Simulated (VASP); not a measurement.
# Fe (P-1) in VASP: notebook

The runs below take Fe through single point, with PBE.

Everything below comes from runs of VASP 6.6.1. Logs are shortened: lines on timing, memory, paths and dates and some standing lists are left out, and cuts for length are marked.

**1. The cell of the first run**

The typed cell holds 2 atoms: a = 2.444 Å, b = 2.552 Å, c = 2.552 Å, α = 92.77°, β = 92.29°, γ = 87.95°.

**2. Single point, PBE, collinear spin, ferromagnetic start**

The input, INCAR:

```
ALGO = Normal
EDIFF = 1E-6
ENCUT = 600
GGA = PE
GGA_COMPAT = False
ISIF = 2
ISMEAR = -1
ISPIN = 2
LASPH = True
LCHARG = False
LMAXMIX = 4
LORBIT = 11
LREAL = False
LWAVE = False
MAGMOM = 4 4
NBANDS = 19
NELM = 200
PREC = Accurate
SIGMA = 0.15
```

The input, KPOINTS:

```
k-points
0
Gamma
  3 3 3
```

The input, POSCAR:

```
Fe
1.0
    2.4432590000      0.0441230000     -0.0493510000
    0.0441230000      2.5512330000     -0.0612550000
   -0.0493510000     -0.0612550000      2.5506820000
Fe
2
Direct
    0.2038690000      0.2301930000      0.1090670000
    0.6576360000      0.7262380000      0.5572440000
```

Potentials or basis: VASP PAW PBE potentials, release 64 (Fe).

Launch:

```sh
$ cat potpaw_PBE.64/Fe/POTCAR > POTCAR
$ mpirun -np 1 vasp_std > vasp.out
```

OUTCAR:

```text
EDIFF = 1E-6
   ENCUT = 600
   GGA = PE
   ISIF = 2
   ISMEAR = -1
   ISPIN = 2
   LASPH = True
   LORBIT = 11
   LREAL = False
   NELM = 200
   PREC = Accurate

 ion  position               nearest neighbor table
   1  0.204  0.230  0.109-   2 2.00   2 2.03   2 2.13   2 2.17   2 2.27   2 2.28   2 2.28   2 2.30

   2  0.658  0.726  0.557-   1 2.00   1 2.03   1 2.13   1 2.17   1 2.27   1 2.28   1 2.28   1 2.30

  LATTYP: Found a triclinic cell.
 ALAT       =     2.5518946611
 B/A-ratio  =     1.4120428547
 C/A-ratio  =     1.6772417030
 COS(alpha) =     0.0000116175
 COS(beta)  =     0.5445937133
 COS(gamma) =     0.7352896520

  Lattice vectors:

 A1 = (   0.0493510000,   0.0612550000,  -2.5506820000)
 A2 = (   2.4926100000,   0.1053780000,  -2.6000330000)
 A3 = (  -2.4380310000,  -2.5341010000,  -2.4400760000)

Analysis of symmetry for initial positions (statically):
=====================================================================
 Subroutine PRICEL returns:
 Original cell was already a primitive cell.

 Routine SETGRP: Setting up the symmetry group for a
 triclinic supercell.

 Subroutine GETGRP returns: Found  2 space group operations
 (whereof  1 operations were pure point group operations)
 out of a pool of  2 trial point group operations.

The static configuration has the point symmetry C_1 .
 The point group associated with its full space group is S_2 .

Analysis of symmetry for dynamics (positions and initial velocities):
=====================================================================
 Subroutine PRICEL returns:
 Original cell was already a primitive cell.

 Routine SETGRP: Setting up the symmetry group for a
 triclinic supercell.

 Subroutine GETGRP returns: Found  2 space group operations
 (whereof  1 operations were pure point group operations)
 out of a pool of  2 trial point group operations.

The dynamic configuration has the point symmetry C_1 .
 The point group associated with its full space group is S_2 .

Analysis of structural, dynamic, and magnetic symmetry:
=====================================================================
 Subroutine PRICEL returns:
 Original cell was already a primitive cell.

 Routine SETGRP: Setting up the symmetry group for a
 triclinic supercell.

 Subroutine GETGRP returns: Found  2 space group operations
 (whereof  1 operations were pure point group operations)
 out of a pool of  2 trial point group operations.

The overall configuration has the point symmetry C_1 .
 The point group associated with its full space group is S_2 .

 Subroutine INISYM returns: Found  2 space group operations
 (whereof  1 operations are pure point group operations),
 and found     1 'primitive' translations

----------------------------------------------------------------------------------------

                                     Primitive cell

  volume of cell :      15.8791

  direct lattice vectors                    reciprocal lattice vectors
     2.443259000  0.044123000 -0.049351000     0.409570671 -0.006897144  0.007758802
     0.044123000  2.551233000 -0.061255000    -0.006897144  0.392309622  0.009287926
    -0.049351000 -0.061255000  2.550682000     0.007758802  0.009287926  0.392425177

  length of vectors
     2.444155662  2.552349669  2.551894661     0.409702214  0.392480160  0.392611748

  position of ions in fractional coordinates (direct lattice)
     0.203869000  0.230193000  0.109067000
     0.657636000  0.726238000  0.557244000

  ion indices of the primitive-cell ions
   primitive index   ion index
                 1           1
                 2           2

----------------------------------------------------------------------------------------

 KPOINTS: k-points

Automatic generation of k-mesh.
 Grid dimensions read from file:
 generate k-points for:    3    3    3

 Generating k-lattice:

  Cartesian coordinates                     Fractional coordinates (reciprocal lattice)
     0.136523557 -0.002299048  0.002586267     0.333333333 -0.000000000  0.000000000
    -0.002299048  0.130769874  0.003095975    -0.000000000  0.333333333 -0.000000000
     0.002586267  0.003095975  0.130808392    -0.000000000  0.000000000  0.333333333

  Length of vectors
     0.136567405  0.130826720  0.130870583

  Shift w.r.t. Gamma in fractional coordinates (k-lattice)
     0.000000000  0.000000000  0.000000000

 Subroutine IBZKPT returns following result:
 ===========================================

 Found     14 irreducible k-points:

 Following reciprocal coordinates:
            Coordinates               Weight
  0.000000  0.000000  0.000000      1.000000
  0.333333 -0.000000 -0.000000      2.000000
 -0.000000  0.333333  0.000000      2.000000
  0.333333  0.333333  0.000000      2.000000
 -0.333333  0.333333  0.000000      2.000000
  0.000000  0.000000  0.333333      2.000000
  0.333333  0.000000  0.333333      2.000000
 -0.333333  0.000000  0.333333      2.000000
 -0.000000  0.333333  0.333333      2.000000
  0.333333  0.333333  0.333333      2.000000
 -0.333333  0.333333  0.333333      2.000000
  0.000000 -0.333333  0.333333      2.000000
  0.333333 -0.333333  0.333333      2.000000
 -0.333333 -0.333333  0.333333      2.000000
   k-points           NKPTS =     14   k-points in BZ     NKDIM =     14   number of bands    NBANDS=     19
   number of dos      NEDOS =    301   number of ions     NIONS =      2
   total plane-waves  NPLWV =   8000
   dimension x,y,z NGX =    20 NGY =   20 NGZ =   20
   dimension x,y,z NGXF=    40 NGYF=   40 NGZF=   40
   ions per type =               2
   NGX,Y,Z   is equivalent  to a cutoff of  13.60, 13.03, 13.03 a.u.
   NGXF,Y,Z  is equivalent  to a cutoff of  27.21, 26.05, 26.06 a.u.
 SYSTEM =  unknown system
   PREC   = accura    normal or accurate (medium, high low for compatibility)
   ISTART =      0    job   : 0-new  1-cont  2-samecut
   ICHARG =      2    charge: 1-file 2-atom 10-const
   ISPIN  =      2    spin polarized calculation?
   LNONCOLLINEAR =      F non collinear calculations
   LSORBIT =      F    spin-orbit coupling
   LASPH  =      T    aspherical Exc in radial PAW
   ENCUT  =  600.0 eV  44.10 Ry    6.64 a.u.   4.88  5.10  5.10*2*pi/ulx,y,z
   NELM   =    200;   NELMIN=  2; NELMDL= -5     # of ELM steps
   EDIFF  = 0.1E-05   stopping-criterion for ELM
   LREAL  =      F    real-space projection
   EDIFFG = 0.1E-04   stopping-criterion for IOM
   NSW    =      0    number of steps for IOM
   IBRION =     -1    ionic relax: 0-MD 1-quasi-New 2-CG
   NFREE  =      0    steps in history (QN), initial steepest desc. (CG)
   ISIF   =      2    stress and relaxation
   ISYM   =      2    0-nonsym 1-usesym 2-fastsym
   POTIM  = 0.5000    time-step for ionic-motion
   TEBEG  =    0.0;   TEEND  =   0.0 temperature during run
   PSTRESS=    0.0 pullay stress
   NELECT =      16.0000    total number of electrons
   NUPDOWN=      -1.0000    fix difference up-down
   EMIN   =  10.00;   EMAX   =-10.00  energy-range for DOS
   EFERMI =   0.00;   METHOD = LEGACY
   ISMEAR =    -1;   SIGMA  =   0.15  broadening in eV -4-tet -1-fermi 0-gaus
   EFERMI_NEDOS =   21; number of points for ismear=-14 and -15
   IALGO  =     38    algorithm
   IMIX   =      4    mixing-type and parameters
     AMIX     =   0.40;   BMIX     =  1.00
     AMIX_MAG =   1.60;   BMIX_MAG =  1.00
  volume/ion in A,a.u.               =       7.94        53.58
  Fermi-wavevector in a.u.,A,eV,Ry     =   1.641241  3.101496 36.649650  2.693673
  Thomas-Fermi vector in A             =   2.731745
   LORBIT       =     11    0 simple, 1 ext, 2 COOP (PROOUT), +10 PAW based schemes
   GGA     = PE    functional components
   LHFCALC =     F    Hartree Fock is set to
   AEXX    =    0.0000 exact exchange contribution
   IVDW    =     0    specifies the selected vdW correction
   LEPSILON=     F    determine dielectric tensor
   LRPA    =     F    only Hartree local field effects (RPA)
 spin polarized calculation
  energy-cutoff  :      600.00
  volume of cell :       15.88
 maximum number of plane-waves:       541
   NGX =  9   NGY = 11   NGZ = 11

 number of electron      15.9999999 magnetization       2.7898244

 Free energy of the ion-electron system (eV)
  ---------------------------------------------------
  ext. energy  EPLUGINS =         0.00000000
  ---------------------------------------------------
  free energy    TOTEN  =       -13.97182272 eV

  energy without entropy =      -13.80977473  energy(sigma->0) =      -13.89079872

 E-fermi :  10.2403     XC(G=0): -15.2759

 val. band max:       10.2331892361   @ k =   0.3333   0.3333   0.3333
 cond. band min:      10.2580049296   @ k =   0.0000   0.0000   0.3333
 fundamental gap:      0.0248156934
 Fermi energy:        10.2403209450

 spin component 1

 k-point     1 :       0.0000    0.0000    0.0000
  band No.  band energies     occupation
      1      -0.2880      1.00000
      2       2.5792      1.00000
      3       2.8668      1.00000
      4       6.5478      1.00000
      5       6.9793      1.00000
      6       7.8986      1.00000
[... 11 lines left out ...]
     18      38.7220      0.00000
     19      39.8579      0.00000
[... 268 lines left out ...]
      2       5.0020      1.00000
      3       5.3938      1.00000
      4       5.4829      1.00000
      5       5.8002      1.00000
      6       6.1349      1.00000
[... 11 lines left out ...]
     18      33.4056      0.00000
     19      42.6523      0.00000
 Fermi energy:        10.2403209450

 spin component 2

 k-point     1 :       0.0000    0.0000    0.0000
  band No.  band energies     occupation
      1      -0.0385      1.00000
      2       3.8914      1.00000
      3       4.1202      1.00000
      4       7.5245      1.00000
      5       8.0541      1.00000
      6       9.0478      0.99965
[... 11 lines left out ...]
     18      38.7259      0.00000
     19      40.6938      0.00000
[... 269 lines left out ...]
      3       6.2717      1.00000
      4       6.3884      1.00000
      5       6.8845      1.00000
      6       7.1827      1.00000
[... 11 lines left out ...]
     18      33.9157      0.00000
     19      42.9241      0.00000

------------------------ aborting loop because EDIFF is reached ----------------------------------------

  FORCE on cell =-STRESS in cart. coord.  units (eV):
  Direction    XX          YY          ZZ          XY          YZ          ZX
  --------------------------------------------------------------------------------------
  -------------------------------------------------------------------------------------
  Total       17.3701829     16.3902584     15.7922434     -1.2793542      2.2228210      2.3491145
  in kB     1752.6204293   1653.7477920   1593.4091521   -129.0845534    224.2786645    237.0214597
  external PRESSURE =    1666.5924578 kB  Pullay stress =       0.0000000 kB

 VOLUME and BASIS-vectors are now :
 -----------------------------------------------------------------------------
  energy-cutoff  :      600.00
  volume of cell :       15.88
      direct lattice vectors                 reciprocal lattice vectors
     2.443259000  0.044123000 -0.049351000     0.409570671 -0.006897144  0.007758802
     0.044123000  2.551233000 -0.061255000    -0.006897144  0.392309622  0.009287926
    -0.049351000 -0.061255000  2.550682000     0.007758802  0.009287926  0.392425177

 POSITION                                       TOTAL-FORCE (eV/Angst)
 -----------------------------------------------------------------------------------
      0.50288      0.58959      0.25403        -1.997442     -0.374730     -2.265512
      1.61132      1.84769      1.34441         1.997442      0.374730      2.265512
 -----------------------------------------------------------------------------------
    total drift:                               -0.000043      0.000003      0.000013

  FREE ENERGIE OF THE ION-ELECTRON SYSTEM (eV)
  ---------------------------------------------------
  free  energy   TOTEN  =       -13.9718227164 eV

  energy  without entropy=      -13.8097747306  energy(sigma->0) =      -13.89079872

 total charge

# of ion       s       p       d       tot
------------------------------------------
    1        0.706   0.953   6.699   8.358
    2        0.706   0.953   6.699   8.358
--------------------------------------------------
tot          1.412   1.906  13.398  16.715

 magnetization (x)

# of ion       s       p       d       tot
------------------------------------------
    1       -0.002  -0.023   1.373   1.348
    2       -0.002  -0.023   1.373   1.348
--------------------------------------------------
tot         -0.005  -0.045   2.745   2.695
```

It took 9 s on 1 thread of Intel Xeon Platinum 8375C at 2.90GHz (Ice Lake), shared host; peak memory 0.13 GiB.

What came out:

| Item | Value |
| --- | --- |
| Free energy | -13.9718 eV |
| Pressure | 166.7 GPa |
| Largest force | 3.043 eV/Å |
| Net moment | 2.79 μB per cell |
| Site moments | Fe +1.35 μB |

Forces in eV/Å, atoms in the order of the input:
```
Fe  -1.997 -0.375 -2.266
Fe   1.997  0.375  2.266
```

Stress tensor (GPa, compression positive):
```
175.26 -12.91  23.70
-12.91 165.37  22.43
 23.70  22.43 159.34
```

Caveat: the k points lie up to 0.86 Å⁻¹ apart; the moment fell far below its start of 4 μB, so a state of higher moment may lie lower in energy; forces of over 1 eV/Å act on the atoms, so gaps and moduli don't describe the material at rest.

**3. Single point, PBE, collinear spin, ferromagnetic start**

The input, INCAR:

```
SYSTEM = Fe
ALGO = Normal ; EDIFF = 1E-6
ENCUT = 600 ; GGA = PE
GGA_COMPAT = .False. ; ISIF = 2
ISMEAR = -1 ; ISPIN = 2
LASPH = .True. ; LCHARG = .False.
LMAXMIX = 4 ; LORBIT = 11
LREAL = .False. ; LWAVE = .False.
MAGMOM = 4 4 ; NBANDS = 19
NELM = 200 ; PREC = Accurate
SIGMA = 0.15
```

The input, KPOINTS:

```
k-points
0
Gamma
  3 3 3
  0 0 0
```

POSCAR is that of step 2.

Potentials or basis: VASP PAW PBE potentials, release 64 (Fe).

Launch:

```sh
$ cat potpaw_PBE.64/Fe/POTCAR > POTCAR
$ mpirun -np 1 vasp_std > vasp.out
```

It took 9 s on 1 thread of Intel Xeon Platinum 8375C at 2.90GHz (Ice Lake), shared host; peak memory 0.13 GiB.

Results (log left out):

| Quantity | Value |
| --- | --- |
| Free energy | -13.9718 eV |
| Pressure | 166.7 GPa |
| Largest force | 3.043 eV/Å |
| Net moment | 2.79 μB per cell |
| Site moments | Fe +1.35 μB |

Forces on the atoms (eV/Å):
```
Fe  -1.997 -0.375 -2.266
Fe   1.997  0.375  2.266
```

Stress tensor (GPa, compression positive):
```
175.26 -12.91  23.70
-12.91 165.37  22.43
 23.70  22.43 159.34
```

Levels at points of the mesh, in eV from the Fermi level:
Spin up:
```csv
k point,band 6,band 7,band 8,band 9,band 10,band 11,band 12,band 13
"(0.00, 0.00, 0.00)",-2.34,-1.22,-0.72,0.37,1.15,1.53,12.40,12.90
```
Spin down:
| k point | band 4 | band 5 | band 6 | band 7 | band 8 | band 9 |
| --- | --- | --- | --- | --- | --- | --- |
| (0.00, 0.00, 0.00) | -2.72 | -2.19 | -1.19 | 0.65 | 1.36 | 1.63 |

Caveat: the k points lie up to 0.86 Å⁻¹ apart; the moment fell far below its start of 4 μB, so a state of higher moment may lie lower in energy; forces of over 1 eV/Å act on the atoms, so gaps and moduli don't describe the material at rest.
